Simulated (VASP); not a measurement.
# TiC (Fm-3m) in VASP: single point with PBEsol

Aim: the single point of TiC with PBEsol.

Program: VASP 6.6.1. These are calculated values, not measurements. Logs are shortened: lines on timing, memory, paths and dates and some standing lists are left out, and cuts for length are marked.

## (1) The cell of the first run

The structure is cubic, space group Fm-3m (No. 225). Conventional cell: a = 4.420 Å, b = 4.420 Å, c = 4.420 Å, α = 90.00°, β = 90.00°, γ = 90.00°. Within 2.9 Å of Ti (site symmetry m-3m) lie 6 C at 2.21 Å. C (site symmetry m-3m) has 6 Ti at 2.21 Å within 2.9 Å.

## (2) Single point, PBEsol

File INCAR:

```
PREC     = Accurate       # precision mode
ENCUT    = 600            # plane-wave cutoff, eV
EDIFF    = 1E-6           # SCF threshold, eV
ISMEAR   = 0              # smearing method
SIGMA    = 0.05           # smearing width, eV
LREAL    = False          # projectors in reciprocal space
LASPH    = True           # aspherical terms in the spheres
NELM     = 120            # most SCF steps
ALGO     = Normal         # electronic algorithm
ISIF     = 2              # what is computed and relaxed
LWAVE    = False          # write WAVECAR
LCHARG   = False          # write CHGCAR
GGA      = PS             # functional
NBANDS   = 15             # bands
GGA_COMPAT= False
```

File KPOINTS:

```
Automatic mesh
0
Gamma
  6 6 6
```

File POSCAR:

```
TiC
1.0
    0.0000000000      2.2100000000      2.2100000000
    2.2100000000      0.0000000000      2.2100000000
    2.2100000000      2.2100000000      0.0000000000
Ti C
1 1
Direct
    0.0000000000      0.0000000000      0.0000000000
    0.5000000000      0.5000000000      0.5000000000
```

Potentials or basis: VASP PAW PBE potentials, release 64 (Ti_sv, C).

Run with:

```bash
> cat potpaw_PBE.64/Ti_sv/POTCAR potpaw_PBE.64/C/POTCAR > POTCAR
> mpirun -np 1 vasp_std > vasp.out
```

OUTCAR:

```text
PREC = Accurate
   ENCUT = 600
   EDIFF = 1E-6
   ISMEAR = 0
   LREAL = False
   LASPH = True
   NELM = 120
   ISIF = 2
   GGA = PS

 ion  position               nearest neighbor table
   1  0.000  0.000  0.000-   2 2.21   2 2.21   2 2.21   2 2.21   2 2.21   2 2.21
   2  0.500  0.500  0.500-   1 2.21   1 2.21   1 2.21   1 2.21   1 2.21   1 2.21

  LATTYP: Found a face centered cubic cell.
 ALAT       =     4.4200000000

  Lattice vectors:

 A1 = (   0.0000000000,   2.2100000000,   2.2100000000)
 A2 = (   2.2100000000,   0.0000000000,   2.2100000000)
 A3 = (   2.2100000000,   2.2100000000,   0.0000000000)

Analysis of symmetry for initial positions (statically):
=====================================================================
 Subroutine PRICEL returns:
 Original cell was already a primitive cell.

 Routine SETGRP: Setting up the symmetry group for a
 face centered cubic supercell.

 Subroutine GETGRP returns: Found 48 space group operations
 (whereof 48 operations were pure point group operations)
 out of a pool of 48 trial point group operations.

The static configuration has the point symmetry O_h .

Analysis of symmetry for dynamics (positions and initial velocities):
=====================================================================
 Subroutine PRICEL returns:
 Original cell was already a primitive cell.

 Routine SETGRP: Setting up the symmetry group for a
 face centered cubic supercell.

 Subroutine GETGRP returns: Found 48 space group operations
 (whereof 48 operations were pure point group operations)
 out of a pool of 48 trial point group operations.

The dynamic configuration has the point symmetry O_h .

 Subroutine INISYM returns: Found 48 space group operations
 (whereof 48 operations are pure point group operations),
 and found     1 'primitive' translations

----------------------------------------------------------------------------------------

                                     Primitive cell

  volume of cell :      21.5877

  direct lattice vectors                    reciprocal lattice vectors
     0.000000000  2.210000000  2.210000000    -0.226244344  0.226244344  0.226244344
     2.210000000  0.000000000  2.210000000     0.226244344 -0.226244344  0.226244344
     2.210000000  2.210000000  0.000000000     0.226244344  0.226244344 -0.226244344

  length of vectors
     3.125411973  3.125411973  3.125411973     0.391866699  0.391866699  0.391866699

  position of ions in fractional coordinates (direct lattice)
     0.000000000  0.000000000  0.000000000
     0.500000000  0.500000000  0.500000000

  ion indices of the primitive-cell ions
   primitive index   ion index
                 1           1
                 2           2

----------------------------------------------------------------------------------------

 KPOINTS: Automatic mesh

Automatic generation of k-mesh.
 Grid dimensions read from file:
 generate k-points for:    6    6    6

 Generating k-lattice:

  Cartesian coordinates                     Fractional coordinates (reciprocal lattice)
    -0.037707391  0.037707391  0.037707391     0.166666667  0.000000000  0.000000000
     0.037707391 -0.037707391  0.037707391     0.000000000  0.166666667  0.000000000
     0.037707391  0.037707391 -0.037707391     0.000000000  0.000000000  0.166666667

  Length of vectors
     0.065311116  0.065311116  0.065311116

  Shift w.r.t. Gamma in fractional coordinates (k-lattice)
     0.000000000  0.000000000  0.000000000

 Subroutine IBZKPT returns following result:
 ===========================================

 Found     16 irreducible k-points:

 Following reciprocal coordinates:
            Coordinates               Weight
  0.000000  0.000000  0.000000      1.000000
  0.166667  0.000000  0.000000      8.000000
  0.333333  0.000000  0.000000      8.000000
  0.500000  0.000000  0.000000      4.000000
  0.166667  0.166667  0.000000      6.000000
  0.333333  0.166667  0.000000     24.000000
[... 8 lines left out ...]
 -0.333333  0.333333  0.166667     24.000000
 -0.333333  0.500000  0.166667     12.000000
   k-points           NKPTS =     16   k-points in BZ     NKDIM =     16   number of bands    NBANDS=     15
   number of dos      NEDOS =    301   number of ions     NIONS =      2
   total plane-waves  NPLWV =  21952
   dimension x,y,z NGX =    28 NGY =   28 NGZ =   28
   dimension x,y,z NGXF=    56 NGYF=   56 NGZF=   56
   ions per type =               1   1
   NGX,Y,Z   is equivalent  to a cutoff of  14.89, 14.89, 14.89 a.u.
   NGXF,Y,Z  is equivalent  to a cutoff of  29.79, 29.79, 29.79 a.u.
 SYSTEM =  unknown system
   PREC   = accura    normal or accurate (medium, high low for compatibility)
   ISTART =      0    job   : 0-new  1-cont  2-samecut
   ICHARG =      2    charge: 1-file 2-atom 10-const
   ISPIN  =      1    spin polarized calculation?
   LNONCOLLINEAR =      F non collinear calculations
   LSORBIT =      F    spin-orbit coupling
   LASPH  =      T    aspherical Exc in radial PAW
   ENCUT  =  600.0 eV  44.10 Ry    6.64 a.u.   6.24  6.24  6.24*2*pi/ulx,y,z
   NELM   =    120;   NELMIN=  2; NELMDL= -5     # of ELM steps
   EDIFF  = 0.1E-05   stopping-criterion for ELM
   LREAL  =      F    real-space projection
   EDIFFG = 0.1E-04   stopping-criterion for IOM
   NSW    =      0    number of steps for IOM
   IBRION =     -1    ionic relax: 0-MD 1-quasi-New 2-CG
   NFREE  =      0    steps in history (QN), initial steepest desc. (CG)
   ISIF   =      2    stress and relaxation
   ISYM   =      2    0-nonsym 1-usesym 2-fastsym
   POTIM  = 0.5000    time-step for ionic-motion
   TEBEG  =    0.0;   TEEND  =   0.0 temperature during run
   PSTRESS=    0.0 pullay stress
   NELECT =      16.0000    total number of electrons
   NUPDOWN=      -1.0000    fix difference up-down
   EMIN   =  10.00;   EMAX   =-10.00  energy-range for DOS
   EFERMI =   0.00;   METHOD = LEGACY
   ISMEAR =     0;   SIGMA  =   0.05  broadening in eV -4-tet -1-fermi 0-gaus
   EFERMI_NEDOS =   21; number of points for ismear=-14 and -15
   IALGO  =     38    algorithm
   IMIX   =      4    mixing-type and parameters
     AMIX     =   0.40;   BMIX     =  1.00
     AMIX_MAG =   1.60;   BMIX_MAG =  1.00
  volume/ion in A,a.u.               =      10.79        72.84
  Fermi-wavevector in a.u.,A,eV,Ry     =   1.481537  2.799699 29.864140  2.194952
  Thomas-Fermi vector in A             =   2.595435
   LORBIT       =      0    0 simple, 1 ext, 2 COOP (PROOUT), +10 PAW based schemes
   GGA     = PS    functional components
   LHFCALC =     F    Hartree Fock is set to
   AEXX    =    0.0000 exact exchange contribution
   IVDW    =     0    specifies the selected vdW correction
   LEPSILON=     F    determine dielectric tensor
   LRPA    =     F    only Hartree local field effects (RPA)
 non-spin polarized calculation
 Gauss-broadening in eV      SIGMA  =   0.05
  energy-cutoff  :      600.00
  volume of cell :       21.59
 maximum number of plane-waves:       745
 NGX is ok and might be reduce to    28

 number of electron      15.9999999 magnetization

 Free energy of the ion-electron system (eV)
  ---------------------------------------------------
  ext. energy  EPLUGINS =         0.00000000
  ---------------------------------------------------
  free energy    TOTEN  =       -19.67589577 eV

  energy without entropy =      -19.67549820  energy(sigma->0) =      -19.67569698

 E-fermi :   8.4810     XC(G=0): -12.5470

 val. band max:        8.4101211093   @ k =   0.1667   0.1667   0.0000
 cond. band min:       8.5408787040   @ k =   0.5000   0.5000   0.0000
 fundamental gap:      0.1307575948
 Fermi energy:         8.4809550709

 k-point     1 :       0.0000    0.0000    0.0000
  band No.  band energies     occupation
      1     -47.8969      2.00000
      2     -24.0518      2.00000
      3     -24.0518      2.00000
      4     -24.0518      2.00000
      5      -3.4756      2.00000
      6       9.2466      0.00000
      7       9.2466      0.00000
      8       9.2466      0.00000
      9      10.2061      0.00000
     10      10.2061      0.00000
     11      10.2353      0.00000
     12      10.2353      0.00000
     13      10.2353      0.00000
     14      18.2099      0.00000
     15      22.2872      0.00000

 k-point     2 :       0.1667    0.0000    0.0000
  band No.  band energies     occupation
      1     -47.8828      2.00000
      2     -24.1552      2.00000
      3     -24.0619      2.00000
      4     -24.0619      2.00000
      5      -2.9056      2.00000
      6       7.3572      2.00000
      7       7.8706      2.00000
      8       7.8706      2.00000
      9       9.7983      0.00000
     10       9.7983      0.00000
     11      10.8851      0.00000
     12      12.8230      0.00000
     13      12.8230      0.00000
     14      19.0539      0.00000
     15      22.1704      0.00000

 k-point     3 :       0.3333    0.0000    0.0000
  band No.  band energies     occupation
      1     -47.8544      2.00000
      2     -24.3569      2.00000
      3     -24.0821      2.00000
      4     -24.0821      2.00000
      5      -1.4419      2.00000
      6       4.6355      2.00000
      7       6.4091      2.00000
      8       6.4091      2.00000
      9      10.7320      0.00000
     10      10.7320      0.00000
     11      11.6564      0.00000
     12      15.1882      0.00000
     13      15.1882      0.00000
     14      18.0035      0.00000
     15      23.1864      0.00000
[... 199 lines left out ...]
 k-point    15 :      -0.3333    0.3333    0.1667
  band No.  band energies     occupation
      1     -47.8260      2.00000
      2     -24.3552      2.00000
      3     -24.2478      2.00000
      4     -24.1524      2.00000
      5      -0.5769      2.00000
      6       4.5467      2.00000
      7       5.6566      2.00000
      8       6.3494      2.00000
      9      11.0431      0.00000
     10      11.0665      0.00000
     11      12.0291      0.00000
     12      13.9239      0.00000
     13      14.2420      0.00000
     14      20.2994      0.00000
     15      21.9575      0.00000

 k-point    16 :      -0.3333    0.5000    0.1667
  band No.  band energies     occupation
      1     -47.8213      2.00000
      2     -24.3531      2.00000
      3     -24.2444      2.00000
      4     -24.1940      2.00000
      5      -0.8355      2.00000
      6       5.3311      2.00000
      7       5.9932      2.00000
      8       6.5295      2.00000
      9      10.2900      0.00000
     10      11.6909      0.00000
     11      11.8423      0.00000
     12      12.7475      0.00000
     13      13.7061      0.00000
     14      21.3378      0.00000
     15      22.0212      0.00000

------------------------ aborting loop because EDIFF is reached ----------------------------------------

  FORCE on cell =-STRESS in cart. coord.  units (eV):
  Direction    XX          YY          ZZ          XY          YZ          ZX
  --------------------------------------------------------------------------------------
  -------------------------------------------------------------------------------------
  Total       -2.6368004     -2.6368004     -2.6368004      0.0000000      0.0000000      0.0000000
  in kB     -195.6955806   -195.6955806   -195.6955806      0.0000000      0.0000000      0.0000000
  external PRESSURE =    -195.6955806 kB  Pullay stress =       0.0000000 kB

 VOLUME and BASIS-vectors are now :
 -----------------------------------------------------------------------------
  energy-cutoff  :      600.00
  volume of cell :       21.59
      direct lattice vectors                 reciprocal lattice vectors
     0.000000000  2.210000000  2.210000000    -0.226244344  0.226244344  0.226244344
     2.210000000  0.000000000  2.210000000     0.226244344 -0.226244344  0.226244344
     2.210000000  2.210000000  0.000000000     0.226244344  0.226244344 -0.226244344

 POSITION                                       TOTAL-FORCE (eV/Angst)
 -----------------------------------------------------------------------------------
      0.00000      0.00000      0.00000         0.000000     -0.000000      0.000000
      2.21000      2.21000      2.21000        -0.000000      0.000000     -0.000000
 -----------------------------------------------------------------------------------
    total drift:                               -0.000000      0.000000      0.000000

  FREE ENERGIE OF THE ION-ELECTRON SYSTEM (eV)
  ---------------------------------------------------
  free  energy   TOTEN  =       -19.6758957695 eV

  energy  without entropy=      -19.6754981994  energy(sigma->0) =      -19.67569698
```

It took 13 s on 1 thread of Intel Xeon 8481C, shared host; peak memory 0.16 GiB.

What came out:

```yaml
Free_energy: -19.6759 eV
Pressure: -19.6 GPa
Band_gap_on_the_k_mesh: zero (bands 8 and 9 overlap by 0.98 eV)
```

Caveat: the k points lie up to 0.41 Å⁻¹ apart, too coarse for converged energies and pressures of a metal; the PAW data sets were made with another functional, which shifts forces and pressure a little.

The gap in the log of VASP goes by the Fermi energy; the results here count the filled bands.